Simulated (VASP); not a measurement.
# Sn4H (P4/mmm) in VASP: further runs

Runs on Sn4H. Level: PBE. Tasks: single point.

All numbers are computed with VASP 6.6.1; they aren't measurements. Logs are shortened: lines on timing, memory, paths and dates and some standing lists are left out, and cuts for length are marked.

## Step 1: The cell of the first run

The structure is tetragonal, space group P4/mmm (No. 123). The conventional cell has a = 4.583 Å, b = 4.583 Å, c = 5.509 Å, α = 90.00°, β = 90.00°, γ = 90.00°. Within 3.6 Å of Sn (site symmetry 4/mmm) lie 2 H at 2.75 Å and 12 Sn at 3.24 to 3.58 Å. Within 3.0 Å of Sn (site symmetry mmm) lie 2 H at 2.29 Å. Sn (site symmetry 4/mmm) has 12 Sn at 3.24 to 3.58 Å and 8 H at 4.25 Å within 4.3 Å. Within 3.0 Å of H (site symmetry 4/mmm) lie 6 Sn at 2.29 to 2.75 Å.

The cell was generated, and may not be a known phase.

## Step 2: Single point, PBE

File INCAR:

```
SYSTEM = Sn4H
  PREC = Accurate
  ENCUT = 500
  EDIFF = 1E-6
  ISMEAR = 0
  SIGMA = 0.2
  LREAL = .FALSE.
  LASPH = .TRUE.
  NELM = 120
  ALGO = Normal
  ISIF = 2
  LWAVE = .FALSE.
  LCHARG = .FALSE.
  GGA = PE
  NBANDS = 36
  GGA_COMPAT = .FALSE.
```

File KPOINTS:

```
regular mesh
0
G
  4 4 3
  0 0 0
```

File POSCAR:

```
Sn4H
1.0
    4.5825375506      0.0000000000      0.0000000000
    0.0000000000      4.5825375506      0.0000000000
    0.0000000000      0.0000000000      5.5091542953
Sn H
4 1
Direct
    0.5000000000      0.5000000000      0.5000000000
    0.0000000000      0.5000000000      0.0000000000
    0.5000000000      0.0000000000      0.0000000000
    0.0000000000      0.0000000000      0.5000000000
    0.5000000000      0.5000000000      0.0000000000
```

Potentials or basis: VASP PAW PBE potentials, release 64 (Sn_d, H).

On the command line:

```
> cat potpaw_PBE.64/Sn_d/POTCAR potpaw_PBE.64/H/POTCAR > POTCAR
> mpirun -np 1 vasp_std > vasp.out
```

OUTCAR:

```text
SYSTEM = Sn4H
   PREC = Accurate
   ENCUT = 500
   EDIFF = 1E-6
   ISMEAR = 0
   LREAL = .FALSE.
   LASPH = .TRUE.
   NELM = 120
   ISIF = 2
   GGA = PE

 ion  position               nearest neighbor table
   1  0.500  0.500  0.500-   4 3.24   4 3.24   4 3.24   4 3.24   3 3.58   3 3.58   3 3.58   3 3.58
                             2 3.58   2 3.58   2 3.58   2 3.58
   2  0.000  0.500  0.000-   5 2.29   5 2.29   3 3.24   3 3.24   3 3.24   3 3.24   4 3.58   4 3.58
                             4 3.58   1 3.58   1 3.58   1 3.58   1 3.58   4 3.58
   3  0.500  0.000  0.000-   5 2.29   5 2.29   2 3.24   2 3.24   2 3.24   2 3.24   1 3.58   4 3.58
                             1 3.58   1 3.58   1 3.58   4 3.58   4 3.58   4 3.58
   4  0.000  0.000  0.500-   1 3.24   1 3.24   1 3.24   1 3.24   3 3.58   2 3.58   2 3.58   2 3.58
                             3 3.58   3 3.58   3 3.58   2 3.58
   5  0.500  0.500  0.000-   2 2.29   3 2.29   3 2.29   2 2.29

  LATTYP: Found a simple tetragonal cell.
 ALAT       =     4.5825375506
 C/A-ratio  =     1.2022060342

  Lattice vectors:

 A1 = (   4.5825375506,   0.0000000000,   0.0000000000)
 A2 = (   0.0000000000,   4.5825375506,   0.0000000000)
 A3 = (   0.0000000000,   0.0000000000,   5.5091542953)

Analysis of symmetry for initial positions (statically):
=====================================================================
 Subroutine PRICEL returns:
 Original cell was already a primitive cell.

 Routine SETGRP: Setting up the symmetry group for a
 simple tetragonal supercell.

 Subroutine GETGRP returns: Found 16 space group operations
 (whereof 16 operations were pure point group operations)
 out of a pool of 16 trial point group operations.

The static configuration has the point symmetry D_4h.

Analysis of symmetry for dynamics (positions and initial velocities):
=====================================================================
 Subroutine PRICEL returns:
 Original cell was already a primitive cell.

 Routine SETGRP: Setting up the symmetry group for a
 simple tetragonal supercell.

 Subroutine GETGRP returns: Found 16 space group operations
 (whereof 16 operations were pure point group operations)
 out of a pool of 16 trial point group operations.

The dynamic configuration has the point symmetry D_4h.

 Subroutine INISYM returns: Found 16 space group operations
 (whereof 16 operations are pure point group operations),
 and found     1 'primitive' translations

----------------------------------------------------------------------------------------

                                     Primitive cell

  volume of cell :     115.6903

  direct lattice vectors                    reciprocal lattice vectors
     4.582537551  0.000000000  0.000000000     0.218219707  0.000000000  0.000000000
     0.000000000  4.582537551  0.000000000     0.000000000  0.218219707  0.000000000
     0.000000000  0.000000000  5.509154295     0.000000000  0.000000000  0.181516063

  length of vectors
     4.582537551  4.582537551  5.509154295     0.218219707  0.218219707  0.181516063

  position of ions in fractional coordinates (direct lattice)
     0.500000000  0.500000000  0.500000000
     0.000000000  0.500000000  0.000000000
     0.500000000  0.000000000  0.000000000
     0.000000000  0.000000000  0.500000000
     0.500000000  0.500000000  0.000000000

  ion indices of the primitive-cell ions
   primitive index   ion index
                 1           1
                 2           2
                 3           3
                 4           4
                 5           5

----------------------------------------------------------------------------------------

 KPOINTS: regular mesh

Automatic generation of k-mesh.
 Grid dimensions read from file:
 generate k-points for:    4    4    3

 Generating k-lattice:

  Cartesian coordinates                     Fractional coordinates (reciprocal lattice)
     0.054554927  0.000000000  0.000000000     0.250000000  0.000000000  0.000000000
     0.000000000  0.054554927  0.000000000     0.000000000  0.250000000  0.000000000
     0.000000000  0.000000000  0.060505354     0.000000000  0.000000000  0.333333333

  Length of vectors
     0.054554927  0.054554927  0.060505354

  Shift w.r.t. Gamma in fractional coordinates (k-lattice)
     0.000000000  0.000000000  0.000000000

 Subroutine IBZKPT returns following result:
 ===========================================

 Found     12 irreducible k-points:

 Following reciprocal coordinates:
            Coordinates               Weight
  0.000000  0.000000  0.000000      1.000000
  0.250000  0.000000  0.000000      4.000000
  0.500000  0.000000  0.000000      2.000000
  0.250000  0.250000  0.000000      4.000000
  0.500000  0.250000  0.000000      4.000000
  0.500000  0.500000  0.000000      1.000000
  0.000000  0.000000  0.333333      2.000000
  0.250000  0.000000  0.333333      8.000000
  0.500000  0.000000  0.333333      4.000000
  0.250000  0.250000  0.333333      8.000000
  0.500000  0.250000  0.333333      8.000000
  0.500000  0.500000  0.333333      2.000000
   k-points           NKPTS =     12   k-points in BZ     NKDIM =     12   number of bands    NBANDS=     36
   number of dos      NEDOS =    301   number of ions     NIONS =      5
   total plane-waves  NPLWV =  51840
   dimension x,y,z NGX =    36 NGY =   36 NGZ =   40
   dimension x,y,z NGXF=    72 NGYF=   72 NGZF=   80
   ions per type =               4   1
   NGX,Y,Z   is equivalent  to a cutoff of  13.06, 13.06, 12.07 a.u.
   NGXF,Y,Z  is equivalent  to a cutoff of  26.12, 26.12, 24.14 a.u.
 SYSTEM =  Sn4H
   PREC   = accura    normal or accurate (medium, high low for compatibility)
   ISTART =      0    job   : 0-new  1-cont  2-samecut
   ICHARG =      2    charge: 1-file 2-atom 10-const
   ISPIN  =      1    spin polarized calculation?
   LNONCOLLINEAR =      F non collinear calculations
   LSORBIT =      F    spin-orbit coupling
   LASPH  =      T    aspherical Exc in radial PAW
   ENCUT  =  500.0 eV  36.75 Ry    6.06 a.u.   8.36  8.36 10.04*2*pi/ulx,y,z
   NELM   =    120;   NELMIN=  2; NELMDL= -5     # of ELM steps
   EDIFF  = 0.1E-05   stopping-criterion for ELM
   LREAL  =      F    real-space projection
   EDIFFG = 0.1E-04   stopping-criterion for IOM
   NSW    =      0    number of steps for IOM
   IBRION =     -1    ionic relax: 0-MD 1-quasi-New 2-CG
   NFREE  =      0    steps in history (QN), initial steepest desc. (CG)
   ISIF   =      2    stress and relaxation
   ISYM   =      2    0-nonsym 1-usesym 2-fastsym
   POTIM  = 0.5000    time-step for ionic-motion
   TEBEG  =    0.0;   TEEND  =   0.0 temperature during run
   PSTRESS=    0.0 pullay stress
   NELECT =      57.0000    total number of electrons
   NUPDOWN=      -1.0000    fix difference up-down
   EMIN   =  10.00;   EMAX   =-10.00  energy-range for DOS
   EFERMI =   0.00;   METHOD = LEGACY
   ISMEAR =     0;   SIGMA  =   0.20  broadening in eV -4-tet -1-fermi 0-gaus
   EFERMI_NEDOS =   21; number of points for ismear=-14 and -15
   IALGO  =     38    algorithm
   IMIX   =      4    mixing-type and parameters
     AMIX     =   0.40;   BMIX     =  1.00
     AMIX_MAG =   1.60;   BMIX_MAG =  1.00
  volume/ion in A,a.u.               =      23.14       156.14
  Fermi-wavevector in a.u.,A,eV,Ry     =   1.293007  2.443428 22.747123  1.671866
  Thomas-Fermi vector in A             =   2.424679
   LORBIT       =      0    0 simple, 1 ext, 2 COOP (PROOUT), +10 PAW based schemes
   GGA     = PE    functional components
   LHFCALC =     F    Hartree Fock is set to
   AEXX    =    0.0000 exact exchange contribution
   IVDW    =     0    specifies the selected vdW correction
   LEPSILON=     F    determine dielectric tensor
   LRPA    =     F    only Hartree local field effects (RPA)
 non-spin polarized calculation
 Gauss-broadening in eV      SIGMA  =   0.20
  energy-cutoff  :      500.00
  volume of cell :      115.69
 maximum number of plane-waves:      2960
 NGX is ok and might be reduce to    36

 number of electron      57.0000017 magnetization

 Free energy of the ion-electron system (eV)
  ---------------------------------------------------
  ext. energy  EPLUGINS =         0.00000000
  ---------------------------------------------------
  free energy    TOTEN  =       -17.51541966 eV

  energy without entropy =      -17.47164561  energy(sigma->0) =      -17.49353263

 E-fermi :   7.5160     XC(G=0): -10.2051

 val. band max:        7.3619285160   @ k =   0.5000   0.0000   0.3333
 cond. band min:       7.5608702467   @ k =   0.2500   0.0000   0.0000
 fundamental gap:      0.1989417307
 Fermi energy:         7.5159952438

 k-point     1 :       0.0000    0.0000    0.0000
  band No.  band energies     occupation
      1     -14.1086      2.00000
      2     -14.0711      2.00000
      3     -14.0687      2.00000
      4     -14.0559      2.00000
      5     -14.0559      2.00000
      6     -14.0247      2.00000
[... 28 lines left out ...]
     35      12.1199      0.00000
     36      12.8544      0.00000

 k-point     2 :       0.2500    0.0000    0.0000
  band No.  band energies     occupation
      1     -14.0633      2.00000
      2     -14.0506      2.00000
      3     -14.0450      2.00000
      4     -14.0342      2.00000
      5     -14.0282      2.00000
      6     -14.0016      2.00000
[... 28 lines left out ...]
     35      12.6975      0.00000
     36      13.1097      0.00000

 k-point     3 :       0.5000    0.0000    0.0000
  band No.  band energies     occupation
      1     -14.0298      2.00000
      2     -14.0274      2.00000
      3     -13.9989      2.00000
      4     -13.9796      2.00000
      5     -13.9633      2.00000
      6     -13.9615      2.00000
[... 28 lines left out ...]
     35      11.2825      0.00000
     36      11.4173      0.00000

 k-point     4 :       0.2500    0.2500    0.0000
  band No.  band energies     occupation
      1     -14.0660      2.00000
      2     -14.0391      2.00000
      3     -14.0316      2.00000
      4     -14.0267      2.00000
      5     -14.0115      2.00000
      6     -13.9771      2.00000
[... 28 lines left out ...]
     35      11.9445      0.00000
     36      11.9712      0.00000

 k-point     5 :       0.5000    0.2500    0.0000
  band No.  band energies     occupation
      1     -14.0449      2.00000
      2     -14.0230      2.00000
      3     -14.0116      2.00000
      4     -14.0069      2.00000
      5     -14.0052      2.00000
      6     -14.0004      2.00000
[... 28 lines left out ...]
     35      13.3976      0.00000
     36      13.5195      0.00000

 k-point     6 :       0.5000    0.5000    0.0000
  band No.  band energies     occupation
      1     -14.0592      2.00000
      2     -14.0306      2.00000
      3     -14.0298      2.00000
      4     -14.0298      2.00000
      5     -14.0116      2.00000
      6     -14.0116      2.00000
[... 28 lines left out ...]
     35      14.4490      0.00000
     36      14.4552      0.00000

 k-point     7 :       0.0000    0.0000    0.3333
  band No.  band energies     occupation
      1     -14.1008      2.00000
      2     -14.0765      2.00000
      3     -14.0551      2.00000
      4     -14.0284      2.00000
      5     -14.0241      2.00000
      6     -14.0241      2.00000
[... 28 lines left out ...]
     35      11.5789      0.00000
     36      13.2400      0.00000

 k-point     8 :       0.2500    0.0000    0.3333
  band No.  band energies     occupation
      1     -14.0573      2.00000
      2     -14.0416      2.00000
      3     -14.0359      2.00000
      4     -14.0188      2.00000
      5     -14.0160      2.00000
      6     -14.0053      2.00000
[... 28 lines left out ...]
     35      11.1869      0.00000
     36      11.3553      0.00000

 k-point     9 :       0.5000    0.0000    0.3333
  band No.  band energies     occupation
      1     -14.0275      2.00000
      2     -14.0100      2.00000
      3     -14.0083      2.00000
      4     -13.9704      2.00000
      5     -13.9642      2.00000
      6     -13.9594      2.00000
[... 28 lines left out ...]
     35      11.9769      0.00000
     36      12.4897      0.00000

 k-point    10 :       0.2500    0.2500    0.3333
  band No.  band energies     occupation
      1     -14.0601      2.00000
      2     -14.0446      2.00000
      3     -14.0214      2.00000
      4     -14.0179      2.00000
      5     -14.0013      2.00000
      6     -13.9830      2.00000
[... 28 lines left out ...]
     35      11.9654      0.00000
     36      12.5222      0.00000

 k-point    11 :       0.5000    0.2500    0.3333
  band No.  band energies     occupation
      1     -14.0484      2.00000
      2     -14.0200      2.00000
      3     -14.0178      2.00000
      4     -14.0074      2.00000
      5     -14.0042      2.00000
      6     -13.9987      2.00000
[... 28 lines left out ...]
     35      12.4908      0.00000
     36      12.8645      0.00000

 k-point    12 :       0.5000    0.5000    0.3333
  band No.  band energies     occupation
      1     -14.0654      2.00000
      2     -14.0347      2.00000
      3     -14.0347      2.00000
      4     -14.0316      2.00000
      5     -14.0168      2.00000
      6     -14.0168      2.00000
[... 28 lines left out ...]
     35      14.5884      0.00000
     36      14.5899      0.00000

------------------------ aborting loop because EDIFF is reached ----------------------------------------

  FORCE on cell =-STRESS in cart. coord.  units (eV):
  Direction    XX          YY          ZZ          XY          YZ          ZX
  --------------------------------------------------------------------------------------
  -------------------------------------------------------------------------------------
  Total        0.3876060      0.3876060     -0.0278906      0.0000000      0.0000000      0.0000000
  in kB        5.3678957      5.3678957     -0.3862529      0.0000000      0.0000000      0.0000000
  external PRESSURE =       3.4498461 kB  Pullay stress =       0.0000000 kB

 VOLUME and BASIS-vectors are now :
 -----------------------------------------------------------------------------
  energy-cutoff  :      500.00
  volume of cell :      115.69
      direct lattice vectors                 reciprocal lattice vectors
     4.582537551  0.000000000  0.000000000     0.218219707  0.000000000  0.000000000
     0.000000000  4.582537551  0.000000000     0.000000000  0.218219707  0.000000000
     0.000000000  0.000000000  5.509154295     0.000000000  0.000000000  0.181516063

 POSITION                                       TOTAL-FORCE (eV/Angst)
 -----------------------------------------------------------------------------------
      2.29127      2.29127      2.75458         0.000000      0.000000      0.000000
      0.00000      2.29127      0.00000         0.000000      0.000000      0.000000
      2.29127      0.00000      0.00000         0.000000      0.000000      0.000000
      0.00000      0.00000      2.75458         0.000000      0.000000      0.000000
      2.29127      2.29127      0.00000         0.000000      0.000000      0.000000
 -----------------------------------------------------------------------------------
    total drift:                                0.000000      0.000000     -0.000000

  FREE ENERGIE OF THE ION-ELECTRON SYSTEM (eV)
  ---------------------------------------------------
  free  energy   TOTEN  =       -17.5154196583 eV

  energy  without entropy=      -17.4716456102  energy(sigma->0) =      -17.49353263
```

It took 60 s on 1 thread of Intel Xeon 8481C, shared host; peak memory 0.22 GiB.

What came out:

| Property | Result |
| --- | --- |
| Free energy | -17.5154 eV |
| Pressure | 0.3 GPa |
| Band gap on the k mesh | zero (an odd number of electrons rules out a gap without spin polarisation) |

Levels at points of the mesh, in eV from the Fermi level:
```
           k point  band 26  band 27  band 28  band 29  band 30  band 31
(0.00, 0.00, 0.00)    -2.95    -2.95    -0.51     0.63     0.63     1.94
(0.50, 0.00, 0.00)    -2.32    -2.15    -1.00    -0.75     0.12     2.47
(0.50, 0.50, 0.00)    -2.05    -2.05    -2.05    -0.56    -0.29    -0.29
```

Caveat: the k points lie up to 0.38 Å⁻¹ apart, too coarse for converged energies and pressures of a metal; spin-orbit coupling is left out, which moves the levels of the heavy elements.

(Part 1 of 2 ends here.)

The gap in the log of VASP goes by the Fermi energy; the results here count the filled bands.